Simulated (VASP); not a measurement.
# Al (Pm-3m) in VASP: single point with PBE

Aim: the single point of Al with PBE.

Program: VASP 6.6.1. These are calculated values, not measurements. Logs are shortened: lines on timing, memory, paths and dates and some standing lists are left out, and cuts for length are marked.

### Step 1. The cell of the first run

Symmetry: Pm-3m, No. 221, cubic system. Conventional cell: a = 2.722 Å, b = 2.722 Å, c = 2.722 Å, α = 90.00°, β = 90.00°, γ = 90.00°. Within 3.6 Å of Al (site symmetry m-3m) lie 6 Al at 2.72 Å.

This isn't the form of Al at room conditions, which is fcc.

### Step 2. Single point, PBE, non-collinear spin, zero start, spin-orbit coupling

INCAR reads:

```
SYSTEM = Al
PREC     = Accurate       ! precision mode
ENCUT    = 500            ! plane-wave cutoff, eV
EDIFF    = 1E-6           ! SCF threshold, eV
ISMEAR   = -1             ! smearing method
SIGMA    = 0.1            ! smearing width, eV
LREAL    = .False.        ! projectors in reciprocal space
LASPH    = .True.         ! aspherical terms in the spheres
NELM     = 200            ! most SCF steps
ALGO     = Normal         ! electronic algorithm
ISIF     = 2              ! what is computed and relaxed
LWAVE    = .False.        ! write WAVECAR
LCHARG   = .True.         ! write CHGCAR
MAGMOM   = 0 0 0          ! initial moments
LORBIT   = 11             ! projections on sites
LSORBIT  = .True.         ! spin-orbit coupling
GGA_COMPAT= .False.      
LORBMOM  = .True.       
GGA      = PE             ! functional
LVHAR    = .True.       
NBANDS   = 14             ! bands
```

KPOINTS reads:

```
Automatic mesh
0
Gamma
  12 12 12
  0 0 0
```

POSCAR reads:

```
Al
1.0
    2.7218389360      0.0000000000      0.0000000000
    0.0000000000      2.7218389360      0.0000000000
    0.0000000000      0.0000000000      2.7218389360
Al
1
Direct
    0.0000000000      0.0000000000      0.0000000000
```

Potentials or basis: VASP PAW PBE potentials, release 64 (Al).

Run with:

```bash
> cat potpaw_PBE.64/Al/POTCAR > POTCAR
> mpirun -np 1 vasp_ncl > vasp.out
```

OUTCAR:

```text
SYSTEM = Al
   PREC = Accurate
   ENCUT = 500
   EDIFF = 1E-6
   ISMEAR = -1
   LREAL = .False.
   LASPH = .True.
   NELM = 200
   ISIF = 2
   LORBIT = 11
   LSORBIT = .True.
   GGA = PE

 ion  position               nearest neighbor table
   1  0.000  0.000  0.000-

  LATTYP: Found a simple cubic cell.
 ALAT       =     2.7218389360

  Lattice vectors:

 A1 = (   2.7218389360,   0.0000000000,   0.0000000000)
 A2 = (   0.0000000000,   2.7218389360,   0.0000000000)
 A3 = (   0.0000000000,   0.0000000000,   2.7218389360)

Analysis of symmetry for initial positions (statically):
=====================================================================
 Subroutine PRICEL returns:
 Original cell was already a primitive cell.

 Routine SETGRP: Setting up the symmetry group for a
 simple cubic supercell.

 Subroutine GETGRP returns: Found 48 space group operations
 (whereof 48 operations were pure point group operations)
 out of a pool of 48 trial point group operations.

The static configuration has the point symmetry O_h .

Analysis of symmetry for dynamics (positions and initial velocities):
=====================================================================
 Subroutine PRICEL returns:
 Original cell was already a primitive cell.

 Routine SETGRP: Setting up the symmetry group for a
 simple cubic supercell.

 Subroutine GETGRP returns: Found 48 space group operations
 (whereof 48 operations were pure point group operations)
 out of a pool of 48 trial point group operations.

The dynamic configuration has the point symmetry O_h .

Analysis of structural, dynamic, and magnetic symmetry:
=====================================================================
 Subroutine PRICEL returns:
 Original cell was already a primitive cell.

 Routine SETGRP: Setting up the symmetry group for a
 simple cubic supercell.

 Subroutine GETGRP returns: Found 48 space group operations
 (whereof 48 operations were pure point group operations)
 out of a pool of 48 trial point group operations.

The overall configuration has the point symmetry O_h .

 Subroutine INISYM returns: Found 48 space group operations
 (whereof 48 operations are pure point group operations),
 and found     1 'primitive' translations

----------------------------------------------------------------------------------------

                                     Primitive cell

  volume of cell :      20.1645

  direct lattice vectors                    reciprocal lattice vectors
     2.721838936  0.000000000  0.000000000     0.367398668  0.000000000  0.000000000
     0.000000000  2.721838936  0.000000000     0.000000000  0.367398668  0.000000000
     0.000000000  0.000000000  2.721838936     0.000000000  0.000000000  0.367398668

  length of vectors
     2.721838936  2.721838936  2.721838936     0.367398668  0.367398668  0.367398668

  position of ions in fractional coordinates (direct lattice)
     0.000000000  0.000000000  0.000000000

  ion indices of the primitive-cell ions
   primitive index   ion index
                 1           1

----------------------------------------------------------------------------------------

 KPOINTS: Automatic mesh

Automatic generation of k-mesh.
 Grid dimensions read from file:
 generate k-points for:   12   12   12

 Generating k-lattice:

  Cartesian coordinates                     Fractional coordinates (reciprocal lattice)
     0.030616556  0.000000000  0.000000000     0.083333333  0.000000000  0.000000000
     0.000000000  0.030616556  0.000000000     0.000000000  0.083333333  0.000000000
     0.000000000  0.000000000  0.030616556     0.000000000  0.000000000  0.083333333

  Length of vectors
     0.030616556  0.030616556  0.030616556

  Shift w.r.t. Gamma in fractional coordinates (k-lattice)
     0.000000000  0.000000000  0.000000000

 Subroutine IBZKPT returns following result:
 ===========================================

 Found     84 irreducible k-points:

 Following reciprocal coordinates:
            Coordinates               Weight
  0.000000  0.000000  0.000000      1.000000
  0.083333  0.000000  0.000000      6.000000
  0.166667  0.000000  0.000000      6.000000
  0.250000  0.000000  0.000000      6.000000
  0.333333  0.000000  0.000000      6.000000
  0.416667  0.000000  0.000000      6.000000
[... 16 lines left out ...]
  0.333333  0.333333  0.000000     12.000000
  0.416667  0.333333  0.000000     24.000000
 [... further k-points ...]
   k-points           NKPTS =     84   k-points in BZ     NKDIM =     84   number of bands    NBANDS=     14
   number of dos      NEDOS =    301   number of ions     NIONS =      1
   total plane-waves  NPLWV =   8000
   dimension x,y,z NGX =    20 NGY =   20 NGZ =   20
   dimension x,y,z NGXF=    40 NGYF=   40 NGZF=   40
   ions per type =               1
   NGX,Y,Z   is equivalent  to a cutoff of  12.22, 12.22, 12.22 a.u.
   NGXF,Y,Z  is equivalent  to a cutoff of  24.43, 24.43, 24.43 a.u.
 SYSTEM =  Al
   PREC   = accura    normal or accurate (medium, high low for compatibility)
   ISTART =      0    job   : 0-new  1-cont  2-samecut
   ICHARG =      2    charge: 1-file 2-atom 10-const
   ISPIN  =      1    spin polarized calculation?
   LNONCOLLINEAR =      T non collinear calculations
   LSORBIT =      T    spin-orbit coupling
   LASPH  =      T    aspherical Exc in radial PAW
   ENCUT  =  500.0 eV  36.75 Ry    6.06 a.u.   4.96  4.96  4.96*2*pi/ulx,y,z
   NELM   =    200;   NELMIN=  2; NELMDL= -5     # of ELM steps
   EDIFF  = 0.1E-05   stopping-criterion for ELM
   LREAL  =      F    real-space projection
   EDIFFG = 0.1E-04   stopping-criterion for IOM
   NSW    =      0    number of steps for IOM
   IBRION =     -1    ionic relax: 0-MD 1-quasi-New 2-CG
   NFREE  =      0    steps in history (QN), initial steepest desc. (CG)
   ISIF   =      2    stress and relaxation
   ISYM   =      2    0-nonsym 1-usesym 2-fastsym
   POTIM  = 0.5000    time-step for ionic-motion
   TEBEG  =    0.0;   TEEND  =   0.0 temperature during run
   PSTRESS=    0.0 pullay stress
   NELECT =       3.0000    total number of electrons
   NUPDOWN=      -1.0000    fix difference up-down
   EMIN   =  10.00;   EMAX   =-10.00  energy-range for DOS
   EFERMI =   0.00;   METHOD = LEGACY
   ISMEAR =    -1;   SIGMA  =   0.10  broadening in eV -4-tet -1-fermi 0-gaus
   EFERMI_NEDOS =   21; number of points for ismear=-14 and -15
   IALGO  =     38    algorithm
   IMIX   =      4    mixing-type and parameters
     AMIX     =   0.40;   BMIX     =  1.00
     AMIX_MAG =   1.60;   BMIX_MAG =  1.00
  volume/ion in A,a.u.               =      20.16       136.08
  Fermi-wavevector in a.u.,A,eV,Ry     =   0.867467  1.639274 10.238364  0.752499
  Thomas-Fermi vector in A             =   1.986005
   LORBIT       =     11    0 simple, 1 ext, 2 COOP (PROOUT), +10 PAW based schemes
   GGA     = PE    functional components
   LHFCALC =     F    Hartree Fock is set to
   AEXX    =    0.0000 exact exchange contribution
   IVDW    =     0    specifies the selected vdW correction
   LEPSILON=     F    determine dielectric tensor
   LRPA    =     F    only Hartree local field effects (RPA)
  energy-cutoff  :      500.00
  volume of cell :       20.16
 maximum number of plane-waves:      1072
 NGX is ok and might be reduce to    20

 number of electron       3.0000000 magnetization       0.0000000      0.0000000      0.0000000

 number of electron       3.0000000 magnetization       0.0000000     -0.0000000     -0.0000000

 number of electron       3.0000000 magnetization      -0.0000000      0.0000000      0.0000000

 Free energy of the ion-electron system (eV)
  ---------------------------------------------------
  ext. energy  EPLUGINS =         0.00000000
  ---------------------------------------------------
  free energy    TOTEN  =        -3.38144691 eV

  energy without entropy =       -3.36475413  energy(sigma->0) =       -3.37310052

 E-fermi :   5.6363     XC(G=0):  -9.4223

 val. band max:        5.6116439017   @ k =   0.5000   0.4167   0.2500
 cond. band min:       5.6973804722   @ k =   0.3333   0.1667   0.1667
 fundamental gap:      0.0857365705
 Fermi energy:         5.6362648742

 k-point     1 :       0.0000    0.0000    0.0000
  band No.  band energies     occupation
      1      -3.8975      1.00000
      2      -3.8975      1.00000
      3      13.6413      0.00000
      4      13.6413      0.00000
      5      13.6413      0.00000
      6      13.6413      0.00000
      7      14.7453      0.00000
      8      14.7453      0.00000
      9      14.7877      0.00000
     10      14.7877      0.00000
     11      14.7877      0.00000
     12      14.7877      0.00000
     13      21.0240      0.00000
     14      21.0240      0.00000

 k-point     2 :       0.0833    0.0000    0.0000
  band No.  band energies     occupation
      1      -3.7604      1.00000
      2      -3.7604      1.00000
      3      11.6548      0.00000
      4      11.6548      0.00000
      5      13.7564      0.00000
      6      13.7564      0.00000
      7      14.8748      0.00000
      8      14.8748      0.00000
      9      14.9030      0.00000
     10      14.9030      0.00000
[... 362 lines left out ...]
 k-point    24 :       0.4167    0.3333    0.0000
  band No.  band energies     occupation
      1       1.5714      1.00000
      2       1.5714      1.00000
      3       4.7699      0.99983
      4       4.7699      0.99983
      5       8.0365      0.00000
      6       8.0365      0.00000
      7      11.4816      0.00000
      8      11.4816      0.00000
      9      19.3038      0.00000
     10      19.3038      0.00000
     11      21.7792      0.00000
     12      21.7792      0.00000
     13      22.3593      0.00000
     14      22.3593      0.00000

 [... further k-points ...]

------------------------ aborting loop because EDIFF is reached ----------------------------------------

  FORCE on cell =-STRESS in cart. coord.  units (eV):
  Direction    XX          YY          ZZ          XY          YZ          ZX
  --------------------------------------------------------------------------------------
  -------------------------------------------------------------------------------------
  Total       -0.0023842     -0.0023842     -0.0023842      0.0000000      0.0000000     -0.0000000
  in kB       -0.1894380     -0.1894380     -0.1894380      0.0000000      0.0000000     -0.0000000
  external PRESSURE =      -0.1894380 kB  Pullay stress =       0.0000000 kB

 VOLUME and BASIS-vectors are now :
 -----------------------------------------------------------------------------
  energy-cutoff  :      500.00
  volume of cell :       20.16
      direct lattice vectors                 reciprocal lattice vectors
     2.721838936  0.000000000  0.000000000     0.367398668  0.000000000  0.000000000
     0.000000000  2.721838936  0.000000000     0.000000000  0.367398668  0.000000000
     0.000000000  0.000000000  2.721838936     0.000000000  0.000000000  0.367398668

 POSITION                                       TOTAL-FORCE (eV/Angst)
 -----------------------------------------------------------------------------------
      0.00000      0.00000      0.00000         0.000000      0.000000      0.000000
 -----------------------------------------------------------------------------------
    total drift:                                0.000000      0.000000     -0.000000

  FREE ENERGIE OF THE ION-ELECTRON SYSTEM (eV)
  ---------------------------------------------------
  free  energy   TOTEN  =        -3.3814469109 eV

  energy  without entropy=       -3.3647541341  energy(sigma->0) =       -3.37310052

 orbital moment (x)

 # of ion     p       tot
 --------------------------------
  1         0.000   0.000
 --------------------------------
            0.000   0.000

 orbital moment (y)

 # of ion     p       tot
 --------------------------------
  1         0.000   0.000
 --------------------------------
            0.000   0.000

 orbital moment (z)

 # of ion     p       tot
 --------------------------------
  1         0.000   0.000
 --------------------------------
            0.000   0.000

 Spin-Orbit-Coupling matrix elements

 Ion:    1  E_soc:     -0.0001142
 l=   1
     0.0000000    -0.0000190    -0.0000190
    -0.0000190     0.0000000    -0.0000190
    -0.0000190    -0.0000190     0.0000000
 l=   2
     0.0000000     0.0000000     0.0000000     0.0000000     0.0000000
     0.0000000     0.0000000     0.0000000     0.0000000     0.0000000
     0.0000000     0.0000000     0.0000000     0.0000000     0.0000000
     0.0000000     0.0000000     0.0000000     0.0000000     0.0000000
     0.0000000     0.0000000     0.0000000     0.0000000     0.0000000
 l=   3
     0.0000000     0.0000000     0.0000000     0.0000000     0.0000000     0.0000000     0.0000000
     0.0000000     0.0000000     0.0000000     0.0000000     0.0000000     0.0000000     0.0000000
     0.0000000     0.0000000     0.0000000     0.0000000     0.0000000     0.0000000     0.0000000
     0.0000000     0.0000000     0.0000000     0.0000000     0.0000000     0.0000000     0.0000000
     0.0000000     0.0000000     0.0000000     0.0000000     0.0000000     0.0000000     0.0000000
     0.0000000     0.0000000     0.0000000     0.0000000     0.0000000     0.0000000     0.0000000
     0.0000000     0.0000000     0.0000000     0.0000000     0.0000000     0.0000000     0.0000000

 total charge

# of ion       s       p       d       tot
------------------------------------------
    1        0.468   0.320   0.000   0.788

 magnetization (x)

# of ion       s       p       d       tot
------------------------------------------
    1       -0.000   0.000   0.000  -0.000

 magnetization (y)

# of ion       s       p       d       tot
------------------------------------------
    1       -0.000  -0.000   0.000  -0.000

 magnetization (z)

# of ion       s       p       d       tot
------------------------------------------
    1       -0.000  -0.000   0.000  -0.000
```

It took 20 s on 1 thread of Intel Xeon (Emerald Rapids), shared host; peak memory 0.17 GiB.

Results:

```yaml
Free_energy: -3.3814 eV
Pressure: 0.0 GPa
Net_moment: 0.00 μB per cell
Valence_electrons_inside_the_program's_atomic_spheres: Al 0.79
```

Moments on the atoms (μB; x, y, z):
```
Al  0.00 0.00 0.00
```
